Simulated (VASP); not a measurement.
Wanted: the native input for a VASP 6.6.1 run.

- Task: single point
- Functional: PBE
- Potentials or basis: VASP PAW PBE potentials, release 64 (Sn_d, Br)
- Cutoff: 500 eV
- k mesh: 5 × 5 × 2
- Occupations: gaussian, width 0.2 eV
- Spin: no spin polarisation
- Dipole correction: no
- Further INCAR settings: ALGO = Normal; EDIFF = 1e-06; NBANDS = 26

The structure of SnBr3 lies in POSCAR:

```
SnBr3
1.0
    3.4621376451      0.0000000000      0.0000000000
    0.0000000000      3.4621376451      0.0000000000
    0.0000000000      0.0000000000     10.9800893944
Sn Br
1 3
Direct
    0.0000000000      0.0000000000      0.5000000000
    0.0000000000      0.0000000000      0.7524800954
    0.0000000000      0.0000000000      0.2475199046
    0.0000000000      0.0000000000      0.0000000000
```

The cell was generated, and may not be a known phase.

One way to write it, as run:

INCAR

```
PREC = Accurate
ENCUT = 500
EDIFF = 1E-6
ISMEAR = 0
SIGMA = 0.2
LREAL = False
LASPH = True
NELM = 120
ALGO = Normal
ISIF = 2
LWAVE = False
LCHARG = False
GGA = PE
NBANDS = 26
GGA_COMPAT = False
```

KPOINTS

```
regular mesh
0
Gamma
  5 5 2
```

Potentials or basis: VASP PAW PBE potentials, release 64 (Sn_d, Br).

Command:

```sh
$ cat potpaw_PBE.64/Sn_d/POTCAR potpaw_PBE.64/Br/POTCAR > POTCAR
$ mpirun -np 1 vasp_std > vasp.out
```

Results of the run:

```
Pressure               : 0.0 GPa
Largest force          : 0.025 eV/Å
Band gap on the k mesh : zero (an odd number of electrons rules out a gap without spin polarisation)
```

Caveat: the k points lie up to 0.36 Å⁻¹ apart, too coarse for converged energies and pressures of a metal; spin-orbit coupling is left out, which moves the levels of the heavy elements; an odd number of electrons without spin polarisation forces a metal; a magnetic or distorted state may lie lower.

It took 54 s on 1 thread of Intel Xeon 8481C (shared host), peak memory 0.24 GiB.
